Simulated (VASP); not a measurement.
Input of a VASP 6.6.1 run:

File INCAR:

```
SYSTEM = AgI
PREC = Accurate
ENCUT = 500
EDIFF = 1E-6
ISMEAR = -1
SIGMA = 0.05
LREAL = .False.
LASPH = .True.
NELM = 120
ALGO = Normal
ISIF = 2
LWAVE = .False.
LCHARG = .False.
NBANDS = 26
GGA_COMPAT = .False.
```

KPOINTS

```
Automatic mesh
0
Gamma
  7 7 4
  0 0 0
```

The input POSCAR:

```
AgI
1.0
    4.5279653685      0.0000000000      0.0000000000
   -2.2639826842      3.9213330366      0.0000000000
    0.0000000000      0.0000000000      7.4183659196
I Ag
2 2
Direct
    0.3333333333      0.6666666667      0.5000000000
    0.6666666667      0.3333333333      0.0000000000
    0.3333333333      0.6666666667      0.1300000000
    0.6666666667      0.3333333333      0.6300000000
```

Potentials or basis: VASP PAW LDA potentials, release 64 (I, Ag).

The run is started by

```bash
$ cat potpaw_LDA.64/I/POTCAR potpaw_LDA.64/Ag/POTCAR > POTCAR
$ mpirun -np 1 vasp_std > vasp.out
```

Q: Estimate the pressure.

A: -1.1 GPa.

Q: What does it give for the largest force?

A: 0.091 eV/Å.

Q: What does it give for the band gap on the k mesh?

A: 1.13 eV.

Stress tensor (GPa, compression positive):
```
-1.30  0.00  0.00
 0.00 -1.30  0.00
 0.00  0.00 -0.72
```

Caveat: spin-orbit coupling is left out, which moves the levels of the heavy elements.

The LDA single point behind this (4 atoms in its input) needed 1.9 min of wall time on one MPI rank of Intel Xeon 8259CL. The host was shared with other jobs.
